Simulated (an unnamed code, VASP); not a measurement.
CuO: VASP beside the unnamed code

```xyz
2
Lattice="2.8363 0.0000 0.0000 -1.4182 2.4563 0.0000 0.0000 0.0000 2.7681" Properties=species:S:1:pos:R:3 pbc="T T T"
Cu    0.0000    0.0000    0.0000
O     1.4182    0.8188    1.3841
```

Alike in both runs: task single point; functional LDA; k mesh 8 × 8 × 7; occupations gaussian, width 0.05 eV; collinear spin; Hubbard terms Cu d U = 6.0 eV.

|  | VASP | unnamed code |
| --- | --- | --- |
| version | VASP 6.6.1 | unnamed code |
| potentials or method | VASP PAW LDA potentials, release 64 (Cu_sv_GW, O_h) | scalar-relativistic, plane waves, PAW |
| plane-wave cutoff (eV) | 1340 | 420 |
| valence electrons in the cell | 25 | 25 |

The unnamed code gave:

| Quantity | Value |
| --- | --- |
| gap on the k mesh at the Fermi level (eV) | none |
| pressure (GPa) | -10.1 |
| traceless stress, the component that is largest in VASP (GPa) | -6.00 |
| net moment per atom (μB) | 0.50 |
| size of the moment on the site where the two differ most (μB) | 0.61 |

Question: Estimate VASP's values.

Answer: gap on the k mesh at the Fermi level (eV): none; pressure (GPa): -16.0; traceless stress, the component that is largest in VASP (GPa): -8.57; net moment per atom (μB): 0.50; size of the moment on the site where the two differ most (μB): 0.35.

LDA's correlation is that of Perdew and Zunger in VASP and of Perdew and Wang (1992) in the unnamed code. Site moments also hang on the region over which each program counts them. The programs project onto different local orbitals, so the same U acts differently, and such runs can settle in different states. A gap of «none» marks a metal or a gap that the smearing closes. The unnamed code's warnings: filled band counts differ across k points, specified occupation not kept.

Time and hardware:

|  | VASP | unnamed code |
| --- | --- | --- |
| wall time | not given | 6.8 s |
| run on | 1 core | 2 threads |
| processor | AMD EPYC 7R43 (Zen 3) | Intel Xeon Platinum 8488C (Sapphire Rapids) |
| launch command | `mpirun -np 1 vasp_std > vasp.out` | `dft run input.yaml --threads 2 --pin off --max-ram 3072MiB --backend cpu --events-out ev --progress --plain --runs-dir out` |

Each run was timed once on a host shared with other jobs, which can slow it. A run may also have computed things that aren't shown. The unnamed code was a development build.
